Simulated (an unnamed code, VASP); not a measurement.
One calculation of Sr, two programs

```
Sr
1.0
     3.95139    0.00000    0.00000
     0.00000    3.95139    0.00000
     0.00000    0.00000    6.98668
Sr
2
Direct
  0.00000 0.00000 0.24252
  0.00000 0.00000 0.75748
```

Alike in both runs: task single point; functional PBE; k mesh 6 × 6 × 4; occupations gaussian, width 0.1 eV; no spin polarisation.

```csv
,VASP,unnamed code
version,VASP 6.6.1,unnamed code
potentials or method,"VASP PAW PBE potentials, release 64 (Sr_sv), cutoff 400 eV","scalar-relativistic, plane waves, PAW"
valence electrons in the cell,20,20
```

|  | VASP | unnamed code | unnamed code less VASP |
| --- | --- | --- | --- |
| gap on the k mesh at the Fermi level (eV) | none | none | - |
| rms of the force components (eV/Å) | 0.193 | 0.191 | -0.0012 |

Atom by atom the forces differ by 0.001 eV/Å (rms over components). A gap of «none» marks a metal or a gap that the smearing closes.

Time and hardware:

|  | VASP | unnamed code |
| --- | --- | --- |
| wall time | not given | 4.4 s |
| run on | 1 core | 2 threads |
| processor | AMD EPYC 7R43 (Zen 3) | Intel Xeon |
| launch command | `mpirun -np 1 vasp_std > vasp.out` | `dft run input.yaml --threads 2 --pin off --max-ram 4096MiB --backend cpu --events-out ev --progress --plain --runs-dir out` |

Each time is that of a single run on a host shared with other jobs, which can slow it. A time includes anything else that the run computed. The unnamed code was a development build. These times show the scale of the cost.
